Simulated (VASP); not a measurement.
# SiC (Fm-3m) in VASP: a series of runs, part 2 of 2

VASP 6.6.1. Earlier steps stand in the parts before.

**3. Relaxation of cell and atoms, LDA, target pressure 125 GPa, at which the enthalpy is minimised**

This run uses another cell than the first one, of 6.18 Å³/atom.

File INCAR:

```
SYSTEM = SiC
PREC = Accurate
ENCUT = 600
EDIFF = 1E-7
ISMEAR = 0
SIGMA = 0.02
LREAL = .False.
LASPH = .True.
NELM = 120
ALGO = Normal
ISIF = 3
LWAVE = .False.
LCHARG = .False.
IBRION = 2
NSW = 70
EDIFFG = -0.004
PSTRESS = 1250.0
GGA_COMPAT = .False.
NELMIN = 4
```

File KPOINTS:

```
regular mesh
0
Gamma
  16 16 16
  0 0 0
```

File POSCAR:

```
SiC
1.0
    0.0000000000      1.8352113918      1.8352113918
    1.8352113918      0.0000000000      1.8352113918
    1.8352113918      1.8352113918      0.0000000000
C Si
1 1
Direct
    0.0000000000      0.0000000000      0.0000000000
    0.5000000000      0.5000000000      0.5000000000
```

Potentials or basis: VASP PAW LDA potentials, release 64 (C, Si).

Started as:

```sh
$ cat potpaw_LDA.64/C/POTCAR potpaw_LDA.64/Si/POTCAR > POTCAR
$ mpirun -np 1 vasp_std > vasp.out
```

OUTCAR:

```text
SYSTEM = SiC
   PREC = Accurate
   ENCUT = 600
   EDIFF = 1E-7
   ISMEAR = 0
   LREAL = .False.
   LASPH = .True.
   NELM = 120
   ISIF = 3
   IBRION = 2
   NSW = 70
   EDIFFG = -0.004
   PSTRESS = 1250.0
   NELMIN = 4

 ion  position               nearest neighbor table
   1  0.000  0.000  0.000-   2 1.84   2 1.84   2 1.84   2 1.84   2 1.84   2 1.84
   2  0.500  0.500  0.500-   1 1.84   1 1.84   1 1.84   1 1.84   1 1.84   1 1.84

  LATTYP: Found a face centered cubic cell.
 ALAT       =     3.6704227836

  Lattice vectors:

 A1 = (   0.0000000000,   1.8352113918,   1.8352113918)
 A2 = (   1.8352113918,   0.0000000000,   1.8352113918)
 A3 = (   1.8352113918,   1.8352113918,   0.0000000000)

Analysis of symmetry for initial positions (statically):
=====================================================================
 Subroutine PRICEL returns:
 Original cell was already a primitive cell.

 Routine SETGRP: Setting up the symmetry group for a
 face centered cubic supercell.

 Subroutine GETGRP returns: Found 48 space group operations
 (whereof 48 operations were pure point group operations)
 out of a pool of 48 trial point group operations.

The static configuration has the point symmetry O_h .

Analysis of symmetry for dynamics (positions and initial velocities):
=====================================================================
 Subroutine PRICEL returns:
 Original cell was already a primitive cell.

 Routine SETGRP: Setting up the symmetry group for a
 face centered cubic supercell.

 Subroutine GETGRP returns: Found 48 space group operations
 (whereof 48 operations were pure point group operations)
 out of a pool of 48 trial point group operations.

The dynamic configuration has the point symmetry O_h .

 Subroutine INISYM returns: Found 48 space group operations
 (whereof 48 operations are pure point group operations),
[... 120 lines left out ...]
   LORBIT       =      0    0 simple, 1 ext, 2 COOP (PROOUT), +10 PAW based schemes
   GGA     = CA    functional components
   LHFCALC =     F    Hartree Fock is set to
   AEXX    =    0.0000 exact exchange contribution
   IVDW    =     0    specifies the selected vdW correction
   LEPSILON=     F    determine dielectric tensor
   LRPA    =     F    only Hartree local field effects (RPA)
 conjugate gradient relaxation of ions
 non-spin polarized calculation
 Gauss-broadening in eV      SIGMA  =   0.02
  energy-cutoff  :      600.00
  volume of cell :       12.36
 maximum number of plane-waves:       428
 NGX is ok and might be reduce to    24

--------------------------------------- Ionic step        1  -------------------------------------------

 number of electron       8.0000000 magnetization

 Free energy of the ion-electron system (eV)
  ---------------------------------------------------
  ext. energy  EPLUGINS =         0.00000000
  ---------------------------------------------------
  free energy    TOTEN  =       -14.12887919 eV

  energy without entropy =      -14.12887919  energy(sigma->0) =      -14.12887919

------------------------ aborting loop because EDIFF is reached ----------------------------------------

  FORCE on cell =-STRESS in cart. coord.  units (eV):
  Direction    XX          YY          ZZ          XY          YZ          ZX
  --------------------------------------------------------------------------------------
  -------------------------------------------------------------------------------------
  Total        9.7095093      9.7095093      9.7095093     -0.0000000      0.0000000      0.0000000
  in kB     1258.4025238   1258.4025238   1258.4025238     -0.0000000      0.0000000      0.0000000
  external PRESSURE =       8.4025238 kB  Pullay stress =    1250.0000000 kB
[... 63 lines left out ...]
--------------------------------------- Ionic step        3  -------------------------------------------

 number of electron       8.0000000 magnetization

 Free energy of the ion-electron system (eV)
  ---------------------------------------------------
  ext. energy  EPLUGINS =         0.00000000
  ---------------------------------------------------
  free energy    TOTEN  =       -14.14012302 eV

  energy without entropy =      -14.14012302  energy(sigma->0) =      -14.14012302

 E-fermi :  17.6763     XC(G=0): -14.1681

 val. band max:       17.4916072894   @ k =   0.0000   0.0000   0.0000
 cond. band min:      18.4887229310   @ k =   0.5000   0.5000   0.0000
 fundamental gap:      0.9971156416
 Fermi energy:        17.6763190154

 k-point     1 :       0.0000    0.0000    0.0000
  band No.  band energies     occupation
      1      -4.5819      2.00000
      2      17.4916      2.00000
      3      17.4916      2.00000
      4      17.4916      2.00000
      5      26.4528      0.00000
      6      26.4528      0.00000
      7      26.4528      0.00000
      8      31.0957      0.00000
[... 243 lines left out ...]
 k-point    24 :      -0.0625    0.0625    0.0000
  band No.  band energies     occupation
      1      -4.2761      2.00000
      2      16.2541      2.00000
      3      16.6106      2.00000
      4      17.4656      2.00000
      5      26.0015      0.00000
      6      26.7895      0.00000
      7      27.4782      0.00000
      8      29.7520      0.00000

 [... further k-points ...]
[... 5 lines left out ...]
  --------------------------------------------------------------------------------------
  -------------------------------------------------------------------------------------
  Total        9.6556332      9.6556332      9.6556332      0.0000000      0.0000000     -0.0000000
  in kB     1249.9675450   1249.9675450   1249.9675450      0.0000000      0.0000000     -0.0000000
  external PRESSURE =      -0.0324550 kB  Pullay stress =    1250.0000000 kB
[... 21 lines left out ...]
  energy  without entropy=      -14.1401230175  energy(sigma->0) =      -14.14012302

  enthalpy is  TOTEN    =        -4.4842391195 eV   P V=        9.6558838980

 reached required accuracy - stopping structural energy minimisation
```

It took 20 s on 1 thread of Intel Xeon Platinum 8259CL at 2.50GHz (Skylake/Cascade Lake), shared host; peak memory 0.14 GiB.

What came out:

```
Free energy                                                : -14.1401 eV
Relaxed volume                                             : 6.19 Å³/atom
Relaxed cell                                               : a = 2.596 Å, b = 2.596 Å, c = 2.596 Å, α = 60.00°, β = 60.00°, γ = 60.00°
Space group after relaxing (to 0.1 Å)                      : Fm-3m (No. 225)
Energy change on relaxing (the run minimises the enthalpy) : -5.6 meV/atom
Ionic steps                                                : 3
Pressure after relaxing                                    : 125.0 GPa
Band gap on the k mesh                                     : 1.00 eV (least direct gap 6.55 eV)
```

Step by step:
```csv
step,energy change (eV),largest force (eV/Å),pressure (GPa),volume (Å³)
1,0.0000,0.0000,125.84,12.36
2,-0.0450,0.0000,122.46,12.42
3,-0.0112,0.0000,125.00,12.38
```

Final structure:
```
C Si
1.0
     0.00000    1.83592    1.83592
     1.83592    0.00000    1.83592
     1.83592    1.83592    0.00000
C Si
1 1
Cartesian
  0.0000 0.0000 0.0000
  1.8359 1.8359 1.8359
```

Levels at points of the mesh, in eV from the valence-band top:
| k point | band 1 | band 2 | band 3 | band 4 | band 5 | band 6 | band 7 | band 8 |
| --- | --- | --- | --- | --- | --- | --- | --- | --- |
| (0.00, 0.00, 0.00) | -22.07 | 0.00 | 0.00 | 0.00 | 8.96 | 8.96 | 8.96 | 13.60 |
| (0.50, 0.00, 0.00) | -15.61 | -14.11 | -1.96 | -1.96 | 6.71 | 6.71 | 7.97 | 12.89 |
| (0.50, 0.50, 0.00) | -12.95 | -12.70 | -5.56 | -5.56 | 1.00 | 1.32 | 19.13 | 19.37 |

Caveat: the cell is relaxed towards a set pressure, so the run minimises the enthalpy, not the energy. A k mesh can miss the band edges.

**4. Relaxation of cell and atoms, LDA, target pressure 75 GPa, at which the enthalpy is minimised**

This run uses another cell than the first one, of 6.18 Å³/atom.

Changes to INCAR since step 3:

```diff
@@ -13,2 +13,3 @@
 LCHARG = .False.
+GGA = CA
 IBRION = 2
@@ -16,3 +17,3 @@
 EDIFFG = -0.004
-PSTRESS = 1250.0
+PSTRESS = 750.0
 GGA_COMPAT = .False.
```

File KPOINTS:

```
Automatic mesh
0
Gamma
  16 16 16
  0 0 0
```

POSCAR is that of step 3.

Potentials or basis: VASP PAW LDA potentials, release 64 (C, Si).

Started as:

```sh
$ cat potpaw_LDA.64/C/POTCAR potpaw_LDA.64/Si/POTCAR > POTCAR
$ mpirun -np 1 vasp_std > vasp.out
```

OUTCAR:

```text
SYSTEM = SiC
   PREC = Accurate
   ENCUT = 600
   EDIFF = 1E-7
   ISMEAR = 0
   LREAL = .False.
   LASPH = .True.
   NELM = 120
   ISIF = 3
   GGA = CA
   IBRION = 2
   NSW = 70
   EDIFFG = -0.004
   PSTRESS = 750.0
   NELMIN = 4

 ion  position               nearest neighbor table
   1  0.000  0.000  0.000-   2 1.84   2 1.84   2 1.84   2 1.84   2 1.84   2 1.84
   2  0.500  0.500  0.500-   1 1.84   1 1.84   1 1.84   1 1.84   1 1.84   1 1.84

  LATTYP: Found a face centered cubic cell.
 ALAT       =     3.6704227836

  Lattice vectors:

 A1 = (   0.0000000000,   1.8352113918,   1.8352113918)
 A2 = (   1.8352113918,   0.0000000000,   1.8352113918)
 A3 = (   1.8352113918,   1.8352113918,   0.0000000000)

Analysis of symmetry for initial positions (statically):
=====================================================================
 Subroutine PRICEL returns:
 Original cell was already a primitive cell.

 Routine SETGRP: Setting up the symmetry group for a
 face centered cubic supercell.

 Subroutine GETGRP returns: Found 48 space group operations
 (whereof 48 operations were pure point group operations)
 out of a pool of 48 trial point group operations.

The static configuration has the point symmetry O_h .

Analysis of symmetry for dynamics (positions and initial velocities):
=====================================================================
 Subroutine PRICEL returns:
 Original cell was already a primitive cell.

 Routine SETGRP: Setting up the symmetry group for a
 face centered cubic supercell.

 Subroutine GETGRP returns: Found 48 space group operations
 (whereof 48 operations were pure point group operations)
 out of a pool of 48 trial point group operations.

The dynamic configuration has the point symmetry O_h .

 Subroutine INISYM returns: Found 48 space group operations
 (whereof 48 operations are pure point group operations),
 and found     1 'primitive' translations

----------------------------------------------------------------------------------------

[... 139 lines left out ...]
  ---------------------------------------------------
  free energy    TOTEN  =       -14.12887919 eV

  energy without entropy =      -14.12887919  energy(sigma->0) =      -14.12887919

------------------------ aborting loop because EDIFF is reached ----------------------------------------

  FORCE on cell =-STRESS in cart. coord.  units (eV):
  Direction    XX          YY          ZZ          XY          YZ          ZX
  --------------------------------------------------------------------------------------
  -------------------------------------------------------------------------------------
  Total        9.7095093      9.7095093      9.7095093     -0.0000000      0.0000000      0.0000000
  in kB     1258.4025238   1258.4025238   1258.4025238     -0.0000000      0.0000000      0.0000000
  external PRESSURE =     508.4025238 kB  Pullay stress =     750.0000000 kB
[... 97 lines left out ...]
  energy  without entropy=      -14.7909569832  energy(sigma->0) =      -14.79095698

  enthalpy is  TOTEN    =        -8.4940787412 eV   P V=        6.2968782420

[... ionic steps 4 to 13 ...]

--------------------------------------- Ionic step       14  -------------------------------------------

 number of electron       8.0000000 magnetization

------------------------ aborting loop because EDIFF is reached ----------------------------------------
[... 71 lines left out ...]
--------------------------------------- Ionic step       16  -------------------------------------------

 number of electron       8.0000000 magnetization

 Free energy of the ion-electron system (eV)
  ---------------------------------------------------
  ext. energy  EPLUGINS =         0.00000000
  ---------------------------------------------------
  free energy    TOTEN  =       -14.75951569 eV

  energy without entropy =      -14.75951569  energy(sigma->0) =      -14.75951569

 E-fermi :  16.2378     XC(G=0): -13.7952

 val. band max:       16.0271283706   @ k =  -0.0625   0.0625   0.0000
 cond. band min:      16.6689194523   @ k =   0.5000   0.5000   0.0000
 fundamental gap:      0.6417910817
 Fermi energy:        16.2377773760

 k-point     1 :       0.0000    0.0000    0.0000
  band No.  band energies     occupation
      1      -4.9938      2.00000
      2      16.0261      2.00000
      3      16.0261      2.00000
      4      16.0261      2.00000
      5      24.9874      0.00000
      6      24.9874      0.00000
      7      24.9874      0.00000
      8      27.8641      0.00000
[... 243 lines left out ...]
 k-point    24 :      -0.0625    0.0625    0.0000
  band No.  band energies     occupation
      1      -4.7028      2.00000
      2      14.8471      2.00000
      3      15.2292      2.00000
      4      16.0271      2.00000
      5      24.5243      0.00000
      6      25.3064      0.00000
      7      25.8457      0.00000
      8      27.6396      0.00000

 [... further k-points ...]

------------------------ aborting loop because EDIFF is reached ----------------------------------------

  FORCE on cell =-STRESS in cart. coord.  units (eV):
  Direction    XX          YY          ZZ          XY          YZ          ZX
  --------------------------------------------------------------------------------------
  -------------------------------------------------------------------------------------
  Total        6.2580435      6.2580435      6.2580435     -0.0000000     -0.0000000      0.0000000
  in kB      749.1921442    749.1921442    749.1921442     -0.0000000     -0.0000000      0.0000000
  external PRESSURE =      -0.8078558 kB  Pullay stress =     750.0000000 kB
[... 21 lines left out ...]
  energy  without entropy=      -14.7595156895  energy(sigma->0) =      -14.75951569

  enthalpy is  TOTEN    =        -8.4947241597 eV   P V=        6.2647915298

 reached required accuracy - stopping structural energy minimisation
```

It took 71 s on 1 thread of Intel Xeon Platinum 8259CL at 2.50GHz (Skylake/Cascade Lake), shared host; peak memory 0.14 GiB.

Results:

```
Free energy                                                : -14.7595 eV
Relaxed volume                                             : 6.69 Å³/atom
Relaxed cell                                               : a = 2.665 Å, b = 2.665 Å, c = 2.665 Å, α = 60.00°, β = 60.00°, γ = 60.00°
Space group after relaxing (to 0.1 Å)                      : Fm-3m (No. 225)
Energy change on relaxing (the run minimises the enthalpy) : -315.3 meV/atom
Ionic steps                                                : 16
Pressure after relaxing                                    : 74.9 GPa
Band gap on the k mesh                                     : 0.64 eV (least direct gap 5.84 eV)
```

The path:
| step | energy change (eV) | largest force (eV/Å) | pressure (GPa) | volume (Å³) |
| --- | --- | --- | --- | --- |
| 1 | 0.0000 | 0.0000 | 125.84 | 12.36 |
| 2 | -1.1698 | 0.0000 | -1.61 | 16.21 |
| 3 | -0.6621 | 0.0000 | 72.07 | 13.45 |
| 4 | -0.6318 | 0.0000 | 74.81 | 13.39 |
| 5 | -0.6220 | 0.0000 | 75.70 | 13.36 |
| 6 | -0.6223 | 0.0000 | 75.67 | 13.37 |
| 7 | -0.6233 | 0.0000 | 75.58 | 13.37 |
| 8 | -0.6233 | 0.0000 | 75.57 | 13.37 |
| 9 | -0.6233 | 0.0000 | 75.57 | 13.37 |
| 10 | -0.6234 | 0.0000 | 75.57 | 13.37 |
| 11 | -0.6235 | 0.0000 | 75.56 | 13.37 |
| 12 | -0.6237 | 0.0000 | 75.54 | 13.37 |
| 13 | -0.6242 | 0.0000 | 75.50 | 13.37 |
| 14 | -0.6251 | 0.0000 | 75.41 | 13.37 |
| 15 | -0.6270 | 0.0000 | 75.25 | 13.38 |
| 16 | -0.6306 | 0.0000 | 74.92 | 13.38 |

Final structure:
```
C Si
1.0
     0.00000    1.88441    1.88441
     1.88441    0.00000    1.88441
     1.88441    1.88441    0.00000
C Si
1 1
Direct
  0.00000 0.00000 0.00000
  0.50000 0.50000 0.50000
```

Levels at points of the mesh, in eV from the valence-band top:
| k point | band 1 | band 2 | band 3 | band 4 | band 5 | band 6 | band 7 | band 8 |
| --- | --- | --- | --- | --- | --- | --- | --- | --- |
| (0.00, 0.00, 0.00) | -21.02 | 0.00 | 0.00 | 0.00 | 8.96 | 8.96 | 8.96 | 11.84 |
| (0.50, 0.00, 0.00) | -14.90 | -13.37 | -1.68 | -1.68 | 6.25 | 6.25 | 7.42 | 11.97 |
| (0.50, 0.50, 0.00) | -12.50 | -11.87 | -5.20 | -5.20 | 0.64 | 1.44 | 17.94 | 17.99 |

Caveat: the cell is relaxed towards a set pressure, so the run minimises the enthalpy, not the energy; semilocal functionals underestimate gaps, and a narrow one can read as zero.

**5. The runs side by side**

| cell | gap on the mesh (eV) | pressure (GPa) |
| --- | --- | --- |
| relaxed to 250 GPa from a = 2.530 Å, angles 60.0°, 2 atoms | 0.10 | 250.0 |
| relaxed to 125 GPa from a = 2.595 Å, angles 60.0°, 2 atoms | 1.00 | 125.0 |
| relaxed to 75 GPa from a = 2.595 Å, angles 60.0°, 2 atoms | 0.64 | 74.9 |

Alike in all rows: task relaxation of cell and atoms; level LDA; potentials or basis VASP PAW LDA potentials, release 64 (C, Si); no spin polarisation; k mesh 16 × 16 × 16; cutoff (eV) 600; smearing gaussian 0.02 eV.

Caveats: the cell is relaxed towards a set pressure, so the run minimises the enthalpy, not the energy; semilocal functionals underestimate gaps, and a narrow one can read as zero (at least some runs).

Absolute energies hang on the potentials; compare differences alone.
